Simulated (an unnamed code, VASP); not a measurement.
One calculation of V2Bi4O11, two programs

```
CELL_PARAMETERS angstrom
5.96735 0.00000 0.00000
1.01163 5.94808 0.00000
0.49552 2.97249 7.55132
ATOMIC_POSITIONS crystal
V 0.42854 0.51035 0.00152
V 0.98842 0.94687 0.00212
Bi 0.45283 0.11023 0.66084
Bi 0.94708 0.25718 0.34735
Bi 0.94640 0.60119 0.65705
Bi 0.44909 0.76952 0.34388
O 0.73648 0.99037 0.49262
O 0.23812 0.98581 0.51474
O 0.40079 0.24399 0.00073
O 0.05421 0.17573 0.80562
O 0.56159 0.47326 0.19922
O 0.73422 0.47953 0.51265
O 0.23516 0.49890 0.48839
O 0.13515 0.65672 0.00323
O 0.55933 0.67290 0.80318
O 0.05302 0.97872 0.19961
O 0.71646 0.92472 0.00065
```

Alike in both runs: task electric field gradients; functional r2SCAN; k mesh 4 × 4 × 3; occupations fermi-dirac, width 0.02 eV; no spin polarisation.

```csv
,VASP,unnamed code
version,VASP 6.6.1,unnamed code
potentials or method,"VASP PAW PBE potentials, release 64 (V_sv, Bi_d, O)","plane-wave PAW, scalar-relativistic"
plane-wave cutoff (eV),520,500
valence electrons in the cell,152,152
```

```csv
,VASP,unnamed code,unnamed code less VASP
gap on the k mesh at the Fermi level (eV),2.66,2.67,+0.006
pressure (GPa),-5.5,-6.2,-0.75
"traceless stress, the component that is largest in VASP (GPa)",-0.48,-0.61,-0.135
rms of the force components (eV/Å),0.377,0.483,+0.1062
size of Vzz on the site where it differs most (V/Å²),370.0,381.8,+11.83
```

VASP's potentials were made for PBE, not for r2SCAN. Atom by atom the forces differ by 0.115 eV/Å (rms over components).

Neither program's run includes spin-orbit coupling.

Cost of the runs:

|  | VASP | unnamed code |
| --- | --- | --- |
| wall time | not given | 64 s |
| run on | 4 cores (one MPI rank each) | 1 thread |
| processor | Intel Xeon 6975P-C (Granite Rapids) | AMD EPYC 9R45 (Zen 5) |
| launch command | `mpirun -np 4 vasp_std > vasp.out` | `dft run input.yaml --threads 1 --pin off --max-ram 2560MiB --backend cpu --events-out ev --progress --plain --runs-dir out` |

Each time is that of a single run on a shared host, so it is rough. A run may also have computed things that aren't shown. The unnamed code was a development build.
